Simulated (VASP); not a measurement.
# AlN (P1) in VASP: single point with r2SCAN

Aim: the single point of AlN with r2SCAN.

Program: VASP 6.6.1. These are calculated values, not measurements. Logs are shortened: lines on timing, memory, paths and dates and some standing lists are left out, and cuts for length are marked.

**1. The cell of the first run**

The typed cell holds 4 atoms: a = 3.111 Å, b = 3.111 Å, c = 4.978 Å, α = 90.00°, β = 90.00°, γ = 120.00°.

**2. Single point, r2SCAN (atoms moved at random)**

The input, POSCAR:

```
AlN
1.0
    3.1110021516      0.0000000000      0.0000000000
   -1.5555010758      2.6942068945      0.0000000000
    0.0000000000      0.0000000000      4.9780000000
Al N
2 2
Direct
    0.3711355520      0.7505538454     -0.0067670713
    0.5653014572      0.3051042093      0.4879967083
    0.3232213737      0.7306289409      0.3852187841
    0.7403416171      0.2137130044      0.9035515789
```

The input, INCAR.step1:

```
ALGO = Normal ; EDIFF = 1E-5
ENCUT = 660 ; GGA = PE
GGA_COMPAT = False ; ISMEAR = 0
LASPH = True ; LCHARG = False
LREAL = False ; LWAVE = True
NBANDS = 16 ; NELM = 120
PREC = Accurate ; SIGMA = 0.05
```

The input, INCAR.step2:

```
ALGO = Normal ; EDIFF = 1E-6
ENCUT = 660 ; GGA_COMPAT = False
ISIF = 2 ; ISMEAR = 0
ISTART = 1 ; LASPH = True
LCHARG = False ; LMIXTAU = True
LREAL = False ; LWAVE = False
METAGGA = R2SCAN ; NBANDS = 16
NELM = 120 ; PREC = Accurate
SIGMA = 0.05
```

The input, KPOINTS:

```
k-points
0
Gamma
  12 12 6
```

Potentials or basis: VASP PAW PBE potentials, release 64 (Al, N).

Launch:

```
$ cat potpaw_PBE.64/Al/POTCAR potpaw_PBE.64/N/POTCAR > POTCAR
$ cp INCAR.step1 INCAR
$ mpirun -np 1 vasp_std > vasp.out
$ cp INCAR.step2 INCAR
$ mpirun -np 1 vasp_std > vasp.out
```

OUTCAR:

```text
EDIFF = 1E-6
   ENCUT = 660
   ISIF = 2
   ISMEAR = 0
   ISTART = 1
   LASPH = True
   LREAL = False
   METAGGA = R2SCAN
   NELM = 120
   PREC = Accurate

 ion  position               nearest neighbor table
   1  0.371  0.751  0.993-   4 1.39   4 1.89   3 1.96   4 2.50   2 2.89   2 2.94   2 3.03   2 3.07
                             2 3.29   2 3.33
   2  0.565  0.305  0.488-   3 1.64   3 1.89   3 2.11   4 2.19   1 2.89   1 2.94   1 3.03   1 3.07
                             1 3.29   1 3.33
   3  0.323  0.731  0.385-   2 1.64   2 1.89   1 1.96   2 2.11
   4  0.740  0.214  0.904-   1 1.39   1 1.89   2 2.19   1 2.50

  LATTYP: Found a hexagonal cell.
 ALAT       =     3.1110021516
 C/A-ratio  =     1.6001274694

  Lattice vectors:

 A1 = (   3.1110021516,   0.0000000000,   0.0000000000)
 A2 = (  -1.5555010758,   2.6942068945,   0.0000000000)
 A3 = (   0.0000000000,   0.0000000000,   4.9780000000)

Analysis of symmetry for initial positions (statically):
=====================================================================
 Subroutine PRICEL returns:
 Original cell was already a primitive cell.

 Routine SETGRP: Setting up the symmetry group for a
 hexagonal supercell.

 Subroutine GETGRP returns: Found  1 space group operations
 (whereof  1 operations were pure point group operations)
 out of a pool of 24 trial point group operations.

The static configuration has the point symmetry C_1 .

Analysis of symmetry for dynamics (positions and initial velocities):
=====================================================================
 Subroutine PRICEL returns:
 Original cell was already a primitive cell.

 Routine SETGRP: Setting up the symmetry group for a
 hexagonal supercell.

 Subroutine GETGRP returns: Found  1 space group operations
 (whereof  1 operations were pure point group operations)
 out of a pool of 24 trial point group operations.

The dynamic configuration has the point symmetry C_1 .

 Subroutine INISYM returns: Found  1 space group operations
 (whereof  1 operations are pure point group operations),
 and found     1 'primitive' translations

----------------------------------------------------------------------------------------

                                     Primitive cell

  volume of cell :      41.7240

  direct lattice vectors                    reciprocal lattice vectors
     3.111002152  0.000000000  0.000000000     0.321439829  0.185583372  0.000000000
    -1.555501076  2.694206895  0.000000000     0.000000000  0.371166744  0.000000000
     0.000000000  0.000000000  4.978000000     0.000000000  0.000000000  0.200883889

  length of vectors
     3.111002152  3.111002152  4.978000000     0.371166744  0.371166744  0.200883889

  position of ions in fractional coordinates (direct lattice)
     0.371135552  0.750553845  0.993232929
     0.565301457  0.305104209  0.487996708
     0.323221374  0.730628941  0.385218784
     0.740341617  0.213713004  0.903551579

  ion indices of the primitive-cell ions
   primitive index   ion index
                 1           1
                 2           2
                 3           3
                 4           4

----------------------------------------------------------------------------------------

 KPOINTS: k-points

Automatic generation of k-mesh.
 Grid dimensions read from file:
 generate k-points for:   12   12    6

 Generating k-lattice:

  Cartesian coordinates                     Fractional coordinates (reciprocal lattice)
     0.026786652  0.015465281  0.000000000     0.083333333  0.000000000  0.000000000
     0.000000000  0.030930562  0.000000000     0.000000000  0.083333333  0.000000000
     0.000000000  0.000000000  0.033480648     0.000000000  0.000000000  0.166666667

  Length of vectors
     0.030930562  0.030930562  0.033480648

  Shift w.r.t. Gamma in fractional coordinates (k-lattice)
     0.000000000  0.000000000  0.000000000

 Subroutine IBZKPT returns following result:
 ===========================================

 Found    436 irreducible k-points:

 Following reciprocal coordinates:
            Coordinates               Weight
  0.000000  0.000000  0.000000      1.000000
  0.083333  0.000000  0.000000      2.000000
  0.000000  0.083333  0.000000      2.000000
 -0.083333  0.083333  0.000000      2.000000
  0.166667 -0.000000  0.000000      2.000000
  0.000000  0.166667  0.000000      2.000000
[... 16 lines left out ...]
  0.166667  0.083333  0.000000      2.000000
 -0.083333  0.250000  0.000000      2.000000
 [... further k-points ...]
   k-points           NKPTS =    436   k-points in BZ     NKDIM =    436   number of bands    NBANDS=     16
   number of dos      NEDOS =    301   number of ions     NIONS =      4
   total plane-waves  NPLWV =  32928
   dimension x,y,z NGX =    28 NGY =   28 NGZ =   42
   dimension x,y,z NGXF=    56 NGYF=   56 NGZF=   84
   ions per type =               2   2
   NGX,Y,Z   is equivalent  to a cutoff of  14.96, 14.96, 14.03 a.u.
   NGXF,Y,Z  is equivalent  to a cutoff of  29.93, 29.93, 28.05 a.u.
 SYSTEM =  unknown system
   PREC   = accura    normal or accurate (medium, high low for compatibility)
   ISTART =      1    job   : 0-new  1-cont  2-samecut
   ICHARG =      0    charge: 1-file 2-atom 10-const
   ISPIN  =      1    spin polarized calculation?
   LNONCOLLINEAR =      F non collinear calculations
   LSORBIT =      F    spin-orbit coupling
   LASPH  =      T    aspherical Exc in radial PAW
   ENCUT  =  660.0 eV  48.51 Ry    6.96 a.u.   6.52  6.52 10.43*2*pi/ulx,y,z
   NELM   =    120;   NELMIN=  2; NELMDL=  0     # of ELM steps
   EDIFF  = 0.1E-05   stopping-criterion for ELM
   LREAL  =      F    real-space projection
   EDIFFG = 0.1E-04   stopping-criterion for IOM
   NSW    =      0    number of steps for IOM
   IBRION =     -1    ionic relax: 0-MD 1-quasi-New 2-CG
   NFREE  =      0    steps in history (QN), initial steepest desc. (CG)
   ISIF   =      2    stress and relaxation
   ISYM   =      2    0-nonsym 1-usesym 2-fastsym
   POTIM  = 0.5000    time-step for ionic-motion
   TEBEG  =    0.0;   TEEND  =   0.0 temperature during run
   PSTRESS=    0.0 pullay stress
   NELECT =      16.0000    total number of electrons
   NUPDOWN=      -1.0000    fix difference up-down
   EMIN   =  10.00;   EMAX   =-10.00  energy-range for DOS
   EFERMI =   0.00;   METHOD = LEGACY
   ISMEAR =     0;   SIGMA  =   0.05  broadening in eV -4-tet -1-fermi 0-gaus
   EFERMI_NEDOS =   21; number of points for ismear=-14 and -15
   IALGO  =     38    algorithm
   IMIX   =      4    mixing-type and parameters
     AMIX     =   0.40;   BMIX     =  1.00
     AMIX_MAG =   1.60;   BMIX_MAG =  1.00
  volume/ion in A,a.u.               =      10.43        70.39
  Fermi-wavevector in a.u.,A,eV,Ry     =   1.189377  2.247596 19.247033  1.414617
  Thomas-Fermi vector in A             =   2.325485
   LORBIT       =      0    0 simple, 1 ext, 2 COOP (PROOUT), +10 PAW based schemes
   METAGGA = R2SCAN    functional components
   LHFCALC =     F    Hartree Fock is set to
   AEXX    =    0.0000 exact exchange contribution
   IVDW    =     0    specifies the selected vdW correction
   LEPSILON=     F    determine dielectric tensor
   LRPA    =     F    only Hartree local field effects (RPA)
 non-spin polarized calculation
 Gauss-broadening in eV      SIGMA  =   0.05
  energy-cutoff  :      660.00
  volume of cell :       41.72
 maximum number of plane-waves:      1641
 NGX is ok and might be reduce to    28

 number of electron      16.0000000 magnetization

 Free energy of the ion-electron system (eV)
  ---------------------------------------------------
  ext. energy  EPLUGINS =         0.00000000
  ---------------------------------------------------
  free energy    TOTEN  =       -32.55544325 eV

  energy without entropy =      -32.55544325  energy(sigma->0) =      -32.55544325

 E-fermi :   6.7988     XC(G=0): -11.3608

 val. band max:        6.5370014236   @ k =   0.0000   0.0000   0.0000
 cond. band min:       9.8027632237   @ k =   0.5000   0.5000   0.0000
 fundamental gap:      3.2657618001
 Fermi energy:         6.7988286303

 k-point     1 :       0.0000    0.0000    0.0000
  band No.  band energies     occupation
      1     -10.1484      2.00000
      2      -8.0267      2.00000
      3      -0.0886      2.00000
      4       4.0796      2.00000
      5       4.7478      2.00000
      6       5.7272      2.00000
[... 8 lines left out ...]
     15      20.3095      0.00000
     16      21.0013      0.00000

 k-point     2 :       0.0833    0.0000    0.0000
  band No.  band energies     occupation
      1     -10.0604      2.00000
      2      -7.9769      2.00000
      3       0.0186      2.00000
      4       3.8745      2.00000
      5       4.6140      2.00000
      6       5.3349      2.00000
[... 8 lines left out ...]
     15      20.1722      0.00000
     16      20.8502      0.00000

 k-point     3 :       0.0000    0.0833    0.0000
  band No.  band energies     occupation
      1     -10.0583      2.00000
      2      -7.9774      2.00000
      3       0.0213      2.00000
      4       3.7824      2.00000
      5       4.5029      2.00000
      6       5.6062      2.00000
[... 8 lines left out ...]
     15      19.8568      0.00000
     16      20.7438      0.00000

 k-point     4 :      -0.0833    0.0833    0.0000
  band No.  band energies     occupation
      1     -10.0655      2.00000
      2      -7.9709      2.00000
      3       0.0103      2.00000
      4       3.8582      2.00000
      5       4.5189      2.00000
      6       5.4809      2.00000
[... 8 lines left out ...]
     15      20.3211      0.00000
     16      21.1810      0.00000

 k-point     5 :       0.1667   -0.0000    0.0000
  band No.  band energies     occupation
      1      -9.8050      2.00000
      2      -7.8414      2.00000
      3       0.3343      2.00000
      4       3.2320      2.00000
      5       4.2879      2.00000
      6       4.4641      2.00000
[... 8 lines left out ...]
     15      19.8875      0.00000
     16      20.7845      0.00000

 k-point     6 :       0.0000    0.1667    0.0000
  band No.  band energies     occupation
      1      -9.7963      2.00000
      2      -7.8444      2.00000
      3       0.3464      2.00000
      4       3.0244      2.00000
      5       3.8428      2.00000
      6       5.2612      2.00000
[... 8 lines left out ...]
     15      19.7836      0.00000
     16      20.9372      0.00000
[... 267 lines left out ...]
 k-point    21 :      -0.0833    0.1667    0.0000
  band No.  band energies     occupation
      1      -9.8951      2.00000
      2      -7.8725      2.00000
      3       0.2183      2.00000
      4       3.2639      2.00000
      5       4.0682      2.00000
      6       5.2753      2.00000
[... 8 lines left out ...]
     15      19.9595      0.00000
     16      20.8227      0.00000

 k-point    22 :      -0.1667    0.0833    0.0000
  band No.  band energies     occupation
      1      -9.9012      2.00000
      2      -7.8707      2.00000
      3       0.2101      2.00000
      4       3.5029      2.00000
      5       4.1496      2.00000
      6       4.9567      2.00000
[... 8 lines left out ...]
     15      19.8397      0.00000
     16      20.7897      0.00000

 k-point    23 :       0.1667    0.0833    0.0000
  band No.  band energies     occupation
      1      -9.5470      2.00000
      2      -7.7413      2.00000
      3       0.6667      2.00000
      4       2.6368      2.00000
      5       3.6670      2.00000
      6       4.2816      2.00000
[... 8 lines left out ...]
     15      19.4080      0.00000
     16      20.2913      0.00000

 k-point    24 :      -0.0833    0.2500    0.0000
  band No.  band energies     occupation
      1      -9.5662      2.00000
      2      -7.7111      2.00000
      3       0.6323      2.00000
      4       2.4277      2.00000
      5       3.2840      2.00000
      6       4.9360      2.00000
[... 8 lines left out ...]
     15      20.5737      0.00000
     16      21.2615      0.00000

 [... further k-points ...]
[... 5 lines left out ...]
  --------------------------------------------------------------------------------------
  -------------------------------------------------------------------------------------
  Total       -0.4945917     31.7279525      2.9927897      8.7223795     -5.9101013     -4.2906519
  in kB      -18.9920237   1218.3343309    114.9213289    334.9341356   -226.9443439   -164.7584564
  external PRESSURE =     438.0878787 kB  Pullay stress =       0.0000000 kB

 VOLUME and BASIS-vectors are now :
 -----------------------------------------------------------------------------
  energy-cutoff  :      660.00
  volume of cell :       41.72
      direct lattice vectors                 reciprocal lattice vectors
     3.111002152  0.000000000  0.000000000     0.321439829  0.185583372  0.000000000
    -1.555501076  2.694206895  0.000000000     0.000000000  0.371166744  0.000000000
     0.000000000  0.000000000  4.978000000     0.000000000  0.000000000  0.200883889

 POSITION                                       TOTAL-FORCE (eV/Angst)
 -----------------------------------------------------------------------------------
     -0.01288      2.02215      4.94431        -7.221906    -22.182381      8.333902
      1.28406      0.82201      2.42925         1.589111      5.889080      2.416426
     -0.13095      1.96847      1.91762        -0.249045     -6.465700     -1.547233
      1.97077      0.57579      4.49788         5.881840     22.759002     -9.203095
 -----------------------------------------------------------------------------------
    total drift:                               -0.000137      0.000406      0.007687

  FREE ENERGIE OF THE ION-ELECTRON SYSTEM (eV)
  ---------------------------------------------------
  free  energy   TOTEN  =       -32.5554432454 eV

  energy  without entropy=      -32.5554432454  energy(sigma->0) =      -32.55544325
```

Run time: 36 min. Hardware: 1 thread of Intel Xeon 8259CL, shared host; peak memory 0.45 GiB.

Results:

```yaml
Free_energy: -32.5554 eV
Pressure: 43.8 GPa
Largest_force: 25.244 eV/Å
Band_gap_on_the_k_mesh: 3.27 eV (least direct gap 3.41 eV)
```

Forces on the atoms (eV/Å):
```
Al   -7.222 -22.182   8.334
Al    1.589   5.889   2.416
N    -0.249  -6.466  -1.547
N     5.882  22.759  -9.203
```

Stress tensor (GPa, compression positive):
```
 -1.90  33.49 -16.48
 33.49 121.83 -22.69
-16.48 -22.69  11.49
```

Levels at points of the mesh, in eV from the valence-band top:
```
           k point  band 6  band 7  band 8  band 9  band 10  band 11
(0.00, 0.00, 0.00)   -0.81   -0.62    0.00    3.41     6.38     9.45
(0.50, 0.00, 0.00)   -2.92   -2.36   -1.62    5.51     6.57     7.71
(0.00, 0.50, 0.00)   -2.88   -2.17   -1.38    5.46     6.78     7.48
(0.50, 0.50, 0.00)   -3.10   -1.68   -0.49    3.27     6.25     7.28
(0.00, 0.00, 0.50)   -1.93   -0.93   -0.24    5.31     6.00     9.56
(0.50, 0.00, 0.50)   -2.03   -1.65   -1.23    4.47     4.89     8.43
(0.00, 0.50, 0.50)   -1.94   -1.54   -0.99    4.25     4.80     8.38
(0.50, 0.50, 0.50)   -2.69   -2.32   -2.20    5.89     6.72     7.69
```

Caveat: the cell differs from its parent crystal (atoms moved at random); the stress differs along the axes, from -2 to 122 GPa; the PAW data sets were made with another functional, which shifts forces and pressure a little. A k mesh can miss the band edges.
